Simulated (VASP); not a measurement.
# Dy3GaS2 (P-3m1) in VASP: a series of runs, part 2 of 2

VASP 6.6.1. The steps go on from the part before.

## (3) Relaxation of cell and atoms, PBE

This run uses another cell than the first one, of 27.84 Å³/atom.

The input, INCAR:

```
PREC     = Accurate       # precision mode
ENCUT    = 500            # plane-wave cutoff, eV
EDIFF    = 1E-7           # SCF threshold, eV
ISMEAR   = 0              # smearing method
SIGMA    = 0.2            # smearing width, eV
LREAL    = False          # projectors in reciprocal space
LASPH    = True           # aspherical terms in the spheres
NELM     = 200            # most SCF steps
ALGO     = Normal         # electronic algorithm
ISIF     = 3              # what is computed and relaxed
LWAVE    = False          # write WAVECAR
LCHARG   = False          # write CHGCAR
GGA      = PE             # functional
IBRION   = 2              # ionic algorithm
NSW      = 36             # ionic steps
EDIFFG   = -0.08          # ionic threshold
GGA_COMPAT= False        
NELMIN   = 4            
LMAXMIX  = 6              # l up to which the mixer works
```

The input, KPOINTS:

```
Automatic mesh
0
Gamma
  4 4 2
```

The input, POSCAR:

```
Dy3GaS2
1.0
    4.5460538500      0.0000000000      0.0000000000
   -2.2730269300      3.9369981200      0.0000000000
    0.0000000000      0.0000000000      9.3322985700
Dy Ga S
3 1 2
Direct
    0.3333333300      0.6666666700      0.3427219800
    0.6666666700      0.3333333300      0.6572780200
    0.0000000000      0.0000000000      0.0000000000
    0.0000000000      0.0000000000      0.5000000000
    0.0000000000      0.0000000000      0.7384511800
    0.0000000000      0.0000000000      0.2615488200
```

Potentials or basis: VASP PAW PBE potentials, release 64 (Dy_3, Ga_d, S), 4f in core.

The run is started by

```sh
$ cat potpaw_PBE.64/Dy_3/POTCAR potpaw_PBE.64/Ga_d/POTCAR potpaw_PBE.64/S/POTCAR > POTCAR
$ mpirun -np 1 vasp_std > vasp.out
```

OUTCAR:

```text
PREC = Accurate
   ENCUT = 500
   EDIFF = 1E-7
   ISMEAR = 0
   LREAL = False
   LASPH = True
   NELM = 200
   ISIF = 3
   GGA = PE
   IBRION = 2
   NSW = 36
   EDIFFG = -0.08
   NELMIN = 4

 ion  position               nearest neighbor table
   1  0.333  0.667  0.343-   6 2.73   6 2.73   6 2.73   4 3.01   4 3.01   4 3.01
   2  0.667  0.333  0.657-   5 2.73   5 2.73   5 2.73   4 3.01   4 3.01   4 3.01
   3  0.000  0.000  0.000-   5 2.44   6 2.44
   4  0.000  0.000  0.500-   5 2.23   6 2.23   1 3.01   2 3.01   2 3.01   1 3.01   2 3.01   1 3.01

   5  0.000  0.000  0.738-   4 2.23   3 2.44   2 2.73   2 2.73   2 2.73
   6  0.000  0.000  0.262-   4 2.23   3 2.44   1 2.73   1 2.73   1 2.73

  LATTYP: Found a hexagonal cell.
 ALAT       =     4.5460538500
 C/A-ratio  =     2.0528350253

  Lattice vectors:

 A1 = (   4.5460538500,   0.0000000000,   0.0000000000)
[... 285 lines left out ...]

  energy  without entropy=      -30.5201347305  energy(sigma->0) =      -30.56380819

[... ionic steps 4 to 7 ...]

--------------------------------------- Ionic step        8  -------------------------------------------

 number of electron      52.0000013 magnetization

------------------------ aborting loop because EDIFF is reached ----------------------------------------
[... 75 lines left out ...]
--------------------------------------- Ionic step       10  -------------------------------------------

 number of electron      52.0000006 magnetization

 Free energy of the ion-electron system (eV)
  ---------------------------------------------------
  ext. energy  EPLUGINS =         0.00000000
  ---------------------------------------------------
  free energy    TOTEN  =       -30.94786327 eV

  energy without entropy =      -30.84421686  energy(sigma->0) =      -30.89604006

 E-fermi :   3.5083     XC(G=0):  -9.1929

 val. band max:        3.4350765634   @ k =   0.0000   0.0000   0.5000
 cond. band min:       3.5453423432   @ k =   0.5000  -0.0000   0.0000
 fundamental gap:      0.1102657798
 Fermi energy:         3.5083152516

 k-point     1 :       0.0000    0.0000    0.0000
  band No.  band energies     occupation
      1     -21.0758      2.00000
      2     -21.0110      2.00000
      3     -21.0110      2.00000
      4     -20.1374      2.00000
      5     -20.1374      2.00000
      6     -20.1266      2.00000
[... 294 lines left out ...]
  FREE ENERGIE OF THE ION-ELECTRON SYSTEM (eV)
  ---------------------------------------------------
  free  energy   TOTEN  =       -30.9478632668 eV

  energy  without entropy=      -30.8442168619  energy(sigma->0) =      -30.89604006

 reached required accuracy - stopping structural energy minimisation
```

OSZICAR:

```text
N       E                     dE             d eps       ncg     rms          rms(c)
DAV:   1     0.408404164911E+03    0.40840E+03   -0.23185E+04   504   0.169E+03
DAV:   2     0.364687209790E+02   -0.37194E+03   -0.36477E+03   512   0.521E+02
DAV:   3    -0.268378613979E+02   -0.63307E+02   -0.62286E+02   680   0.141E+02
[... 121 lines left out ...]
DAV:   5    -0.309478872783E+02    0.18468E-03   -0.57497E-04   777   0.158E-01    0.845E-02
DAV:   6    -0.309478726193E+02    0.14659E-04   -0.64943E-05   604   0.562E-02    0.309E-02
DAV:   7    -0.309478636157E+02    0.90036E-05   -0.90363E-06   625   0.251E-02    0.590E-03
DAV:   8    -0.309478632319E+02    0.38374E-06   -0.15383E-06   604   0.990E-03    0.457E-03
DAV:   9    -0.309478632668E+02   -0.34899E-07   -0.20570E-07   471   0.310E-03
  10 F= -.30947863E+02 E0= -.30896040E+02  d E =-.216947E-02
```

Run time: 6.5 min. Hardware: 1 thread of Intel Xeon Platinum 8488C (Sapphire Rapids), shared host; peak memory 0.33 GiB.

Results:

* Free energy: -30.9479 eV
* Relaxed volume: 28.69 Å³/atom
* Relaxed cell: a = 4.296 Å, b = 4.296 Å, c = 10.771 Å, α = 90.00°, β = 90.00°, γ = 120.00°
* Space group after relaxing (to 0.1 Å): P-3m1 (No. 164)
* Energy gained by relaxing: 301.3 meV/atom
* Ionic steps: 10
* Pressure after relaxing: 0.0 GPa
* Largest force after relaxing: 0.030 eV/Å
* Band gap on the k mesh: zero (bands 26 and 27 overlap by 0.01 eV)

Forces in eV/Å, atoms in the order of the input:
```
Dy   0.000  0.000 -0.017
Dy   0.000  0.000  0.017
Dy   0.000  0.000  0.000
Ga   0.000  0.000  0.000
S    0.000  0.000 -0.030
S    0.000  0.000  0.030
```

The path:
```csv
step,energy change (eV),largest force (eV/Å),pressure (GPa),volume (Å³)
1,0.0000,1.5285,5.28,167.03
2,-1.4271,0.7707,-3.97,188.08
3,-1.4676,0.9367,-2.91,184.24
4,-1.7284,0.5757,-0.06,172.54
5,-1.7441,0.5051,0.98,169.09
6,-1.7937,0.2796,0.19,171.08
7,-1.7992,0.1782,-0.14,172.00
8,-1.8039,0.1126,0.08,171.48
9,-1.8058,0.0952,0.33,170.91
10,-1.8080,0.0299,-0.04,172.11
```

Final structure:
```
CELL_PARAMETERS angstrom
4.29552 0.00000 0.00000
-2.14776 3.72003 0.00000
0.00000 0.00000 10.77102
ATOMIC_POSITIONS crystal
Dy 0.33333 0.66667 0.35569
Dy 0.66667 0.33333 0.64431
Dy 0.00000 0.00000 0.00000
Ga 0.00000 0.00000 0.50000
S 0.00000 0.00000 0.75447
S 0.00000 0.00000 0.24553
```

Levels at points of the mesh, in eV from the Fermi level:
```
           k point  band 23  band 24  band 25  band 26  band 27  band 28  band 29  band 30
(0.00, 0.00, 0.00)    -3.83    -2.07     0.04     0.04     1.02     1.20     1.20     1.67
(0.50, 0.00, 0.00)    -3.38    -1.79    -0.69    -0.17     0.04     0.74     1.34     1.64
(0.00, 0.00, 0.50)    -2.87    -2.33    -0.07    -0.07     0.71     1.32     1.32     1.83
(0.50, 0.00, 0.50)    -2.51    -1.86    -0.65    -0.17     0.13     0.51     1.29     1.46
```

Caveat: the k points lie up to 0.42 Å⁻¹ apart in the final cell; a cell axis changed by over 15 % at a fixed basis, so the end point is rough; spin-orbit coupling is left out, which moves the levels of the heavy elements; the 4f electrons are frozen in the core, so they carry no moment and show no levels; the run has no spin polarisation.

The gap in the log of VASP goes by the Fermi energy; the results here count the filled bands.